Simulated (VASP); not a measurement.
# BAs (F-43m) in VASP: single point with r2SCAN

Aim: the single point of BAs with r2SCAN.

Program: VASP 6.6.1. These are calculated values, not measurements. Logs are shortened: lines on timing, memory, paths and dates and some standing lists are left out, and cuts for length are marked.

**1. The cell of the first run**

It takes space group F-43m (No. 216, cubic). The conventional cell has a = 4.777 Å, b = 4.777 Å, c = 4.777 Å, α = 90.00°, β = 90.00°, γ = 90.00°. B (site symmetry -43m) has 4 As at 2.07 Å within 2.7 Å. Within 2.7 Å of As (site symmetry -43m) lie 4 B at 2.07 Å.

**2. Single point, r2SCAN**

Contents of POSCAR:

```
BAs
1.0
    0.0000000000      2.3885000000      2.3885000000
    2.3885000000      0.0000000000      2.3885000000
    2.3885000000      2.3885000000      0.0000000000
B As
1 1
Direct
    0.0000000000      0.0000000000      0.0000000000
    0.2500000000      0.2500000000      0.2500000000
```

Contents of INCAR.step1:

```
PREC = Accurate
ENCUT = 550
ISMEAR = 1
SIGMA = 0.05
LREAL = F
LASPH = T
NELM = 120
NBANDS = 11
GGA = PE
ALGO = Normal
EDIFF = 1E-5
LWAVE = T
LCHARG = F
GGA_COMPAT = F
```

Contents of INCAR.step2:

```
PREC = Accurate
ENCUT = 550
EDIFF = 1E-6
ISMEAR = 1
SIGMA = 0.05
LREAL = F
LASPH = T
NELM = 120
ALGO = Normal
ISIF = 2
LWAVE = F
LCHARG = T
METAGGA = R2SCAN
LMIXTAU = T
LELF = T
LVHAR = T
NBANDS = 11
ISTART = 1
GGA_COMPAT = F
```

Contents of KPOINTS:

```
Automatic mesh
0
Gamma
  4 4 4
```

Potentials or basis: VASP PAW PBE potentials, release 64 (B, As).

The run is started by

```console
$ cat potpaw_PBE.64/B/POTCAR potpaw_PBE.64/As/POTCAR > POTCAR
$ cp INCAR.step1 INCAR
$ mpirun -np 1 vasp_std > vasp.out
$ cp INCAR.step2 INCAR
$ mpirun -np 1 vasp_std > vasp.out
```

OUTCAR:

```text
PREC = Accurate
   ENCUT = 550
   EDIFF = 1E-6
   ISMEAR = 1
   LREAL = F
   LASPH = T
   NELM = 120
   ISIF = 2
   METAGGA = R2SCAN
   ISTART = 1

 ion  position               nearest neighbor table
   1  0.000  0.000  0.000-   2 2.07   2 2.07   2 2.07   2 2.07
   2  0.250  0.250  0.250-   1 2.07   1 2.07   1 2.07   1 2.07

  LATTYP: Found a face centered cubic cell.
 ALAT       =     4.7770000000

  Lattice vectors:

 A1 = (   0.0000000000,   2.3885000000,   2.3885000000)
 A2 = (   2.3885000000,   0.0000000000,   2.3885000000)
 A3 = (   2.3885000000,   2.3885000000,   0.0000000000)

Analysis of symmetry for initial positions (statically):
=====================================================================
 Subroutine PRICEL returns:
 Original cell was already a primitive cell.

 Routine SETGRP: Setting up the symmetry group for a
 face centered cubic supercell.

 Subroutine GETGRP returns: Found 24 space group operations
 (whereof 24 operations were pure point group operations)
 out of a pool of 48 trial point group operations.

The static configuration has the point symmetry T_d .

Analysis of symmetry for dynamics (positions and initial velocities):
=====================================================================
 Subroutine PRICEL returns:
 Original cell was already a primitive cell.

 Routine SETGRP: Setting up the symmetry group for a
 face centered cubic supercell.

 Subroutine GETGRP returns: Found 24 space group operations
 (whereof 24 operations were pure point group operations)
 out of a pool of 48 trial point group operations.

The dynamic configuration has the point symmetry T_d .

 Subroutine INISYM returns: Found 24 space group operations
 (whereof 24 operations are pure point group operations),
 and found     1 'primitive' translations

----------------------------------------------------------------------------------------

                                     Primitive cell

  volume of cell :      27.2525

  direct lattice vectors                    reciprocal lattice vectors
     0.000000000  2.388500000  2.388500000    -0.209336404  0.209336404  0.209336404
     2.388500000  0.000000000  2.388500000     0.209336404 -0.209336404  0.209336404
     2.388500000  2.388500000  0.000000000     0.209336404  0.209336404 -0.209336404
[... 71 lines left out ...]
   IBRION =     -1    ionic relax: 0-MD 1-quasi-New 2-CG
   NFREE  =      0    steps in history (QN), initial steepest desc. (CG)
   ISIF   =      2    stress and relaxation
   ISYM   =      2    0-nonsym 1-usesym 2-fastsym
   POTIM  = 0.5000    time-step for ionic-motion
   TEBEG  =    0.0;   TEEND  =   0.0 temperature during run
   PSTRESS=    0.0 pullay stress
   NELECT =       8.0000    total number of electrons
   NUPDOWN=      -1.0000    fix difference up-down
   EMIN   =  10.00;   EMAX   =-10.00  energy-range for DOS
   EFERMI =   0.00;   METHOD = LEGACY
   ISMEAR =     1;   SIGMA  =   0.05  broadening in eV -4-tet -1-fermi 0-gaus
   EFERMI_NEDOS =   21; number of points for ismear=-14 and -15
   IALGO  =     38    algorithm
   IMIX   =      4    mixing-type and parameters
     AMIX     =   0.40;   BMIX     =  1.00
     AMIX_MAG =   1.60;   BMIX_MAG =  1.00
  volume/ion in A,a.u.               =      13.63        91.95
  Fermi-wavevector in a.u.,A,eV,Ry     =   1.088018  2.056057 16.106360  1.183784
  Thomas-Fermi vector in A             =   2.224191
   LORBIT       =      0    0 simple, 1 ext, 2 COOP (PROOUT), +10 PAW based schemes
   METAGGA = R2SCAN    functional components
   LHFCALC =     F    Hartree Fock is set to
   AEXX    =    0.0000 exact exchange contribution
   IVDW    =     0    specifies the selected vdW correction
   LEPSILON=     F    determine dielectric tensor
   LRPA    =     F    only Hartree local field effects (RPA)
 non-spin polarized calculation
 Methfessel and Paxton  Order N= 1 SIGMA  =   0.05
  energy-cutoff  :      550.00
  volume of cell :       27.25
 maximum number of plane-waves:       821
 NGX is ok and might be reduce to    28

 number of electron       8.0000000 magnetization

 Free energy of the ion-electron system (eV)
  ---------------------------------------------------
  ext. energy  EPLUGINS =         0.00000000
  ---------------------------------------------------
  free energy    TOTEN  =       -22.07625057 eV

  energy without entropy =      -22.07638646  energy(sigma->0) =      -22.07629586

 E-fermi :   6.1007     XC(G=0): -11.1149

 val. band max:        6.0586230492   @ k =   0.0000   0.0000   0.0000
 cond. band min:       7.6524103993   @ k =   0.5000   0.5000   0.0000
 fundamental gap:      1.5937873501
 Fermi energy:         6.1007169962

 k-point     1 :       0.0000    0.0000    0.0000
  band No.  band energies     occupation
      1     -10.1052      2.00000
      2       6.0586      2.00000
      3       6.0586      2.00000
      4       6.0586      2.00000
      5       9.4930      0.00000
      6       9.4930      0.00000
      7       9.4930      0.00000
      8      11.2176      0.00000
      9      16.4056      0.00000
     10      19.4752      0.00000
     11      19.4752      0.00000
[... 85 lines left out ...]
 k-point     8 :      -0.2500    0.5000    0.2500
  band No.  band energies     occupation
      1      -5.4782      2.00000
      2      -2.5470      2.00000
      3       0.3123      2.00000
      4       0.6129      2.00000
      5      11.7269      0.00000
      6      12.5199      0.00000
      7      13.2202      0.00000
      8      13.4564      0.00000
      9      19.1843      0.00000
     10      22.4812      0.00000
     11      22.6577      0.00000

------------------------ aborting loop because EDIFF is reached ----------------------------------------

  FORCE on cell =-STRESS in cart. coord.  units (eV):
  Direction    XX          YY          ZZ          XY          YZ          ZX
  --------------------------------------------------------------------------------------
  -------------------------------------------------------------------------------------
  Total        0.2533814      0.2533814      0.2533814     -0.0000000     -0.0000000     -0.0000000
  in kB       14.8963376     14.8963376     14.8963376     -0.0000000     -0.0000000     -0.0000000
  external PRESSURE =      14.8963376 kB  Pullay stress =       0.0000000 kB

 VOLUME and BASIS-vectors are now :
 -----------------------------------------------------------------------------
  energy-cutoff  :      550.00
  volume of cell :       27.25
      direct lattice vectors                 reciprocal lattice vectors
     0.000000000  2.388500000  2.388500000    -0.209336404  0.209336404  0.209336404
     2.388500000  0.000000000  2.388500000     0.209336404 -0.209336404  0.209336404
     2.388500000  2.388500000  0.000000000     0.209336404  0.209336404 -0.209336404

 POSITION                                       TOTAL-FORCE (eV/Angst)
 -----------------------------------------------------------------------------------
      0.00000      0.00000      0.00000        -0.000000      0.000000      0.000000
      1.19425      1.19425      1.19425         0.000000     -0.000000     -0.000000
 -----------------------------------------------------------------------------------
    total drift:                               -0.000000     -0.000000     -0.000000

  FREE ENERGIE OF THE ION-ELECTRON SYSTEM (eV)
  ---------------------------------------------------
  free  energy   TOTEN  =       -22.0762505677 eV

  energy  without entropy=      -22.0763864561  energy(sigma->0) =      -22.07629586
```

OUTCAR.step1:

```text
PREC = Accurate
   ENCUT = 550
   ISMEAR = 1
   LREAL = F
   LASPH = T
[... 314 lines left out ...]
 -----------------------------------------------------------------------------------
      0.00000      0.00000      0.00000         0.000000      0.000000      0.000000
      1.19425      1.19425      1.19425        -0.000000     -0.000000     -0.000000
 -----------------------------------------------------------------------------------
    total drift:                               -0.000000     -0.000000     -0.000000

  FREE ENERGIE OF THE ION-ELECTRON SYSTEM (eV)
  ---------------------------------------------------
  free  energy   TOTEN  =       -11.2280047940 eV

  energy  without entropy=      -11.2281406824  energy(sigma->0) =      -11.22805009
```

OSZICAR.step1:

```text
N       E                     dE             d eps       ncg     rms          rms(c)
DAV:   1     0.125664725054E+02    0.12566E+02   -0.37632E+03   176   0.666E+02
DAV:   2    -0.112560820516E+02   -0.23823E+02   -0.22806E+02   235   0.109E+02
DAV:   3    -0.119013012837E+02   -0.64522E+00   -0.64352E+00   229   0.167E+01
DAV:   4    -0.119029277289E+02   -0.16264E-02   -0.16251E-02   199   0.858E-01
DAV:   5    -0.119029305379E+02   -0.28090E-05   -0.28087E-05   209   0.372E-02    0.500E+00
DAV:   6    -0.112980834032E+02    0.60485E+00   -0.16737E+00   188   0.526E+00    0.241E+00
DAV:   7    -0.112345850507E+02    0.63498E-01   -0.19624E-01   200   0.220E+00    0.101E+00
DAV:   8    -0.112274213925E+02    0.71637E-02   -0.23369E-02   191   0.869E-01    0.105E-01
DAV:   9    -0.112278086709E+02   -0.38728E-03   -0.90209E-04   206   0.168E-01    0.630E-02
DAV:  10    -0.112279994352E+02   -0.19076E-03   -0.23805E-04   184   0.946E-02    0.121E-02
DAV:  11    -0.112280047940E+02   -0.53588E-05   -0.51469E-06   198   0.153E-02
   1 F= -.11228005E+02 E0= -.11228050E+02  d E =0.135888E-03
```

Run time: 25 s. Hardware: 1 thread of Intel Xeon 8481C, shared host; peak memory 0.16 GiB.

Results:

* Free energy: -22.0763 eV
* Pressure: 1.5 GPa
* Band gap on the k mesh: 1.59 eV (least direct gap 3.43 eV)

Caveat: the k points lie up to 0.57 Å⁻¹ apart; the PAW data sets were made with another functional, which shifts forces and pressure a little. r2SCAN opens gaps a little over a GGA but as a rule still falls short of measured ones.
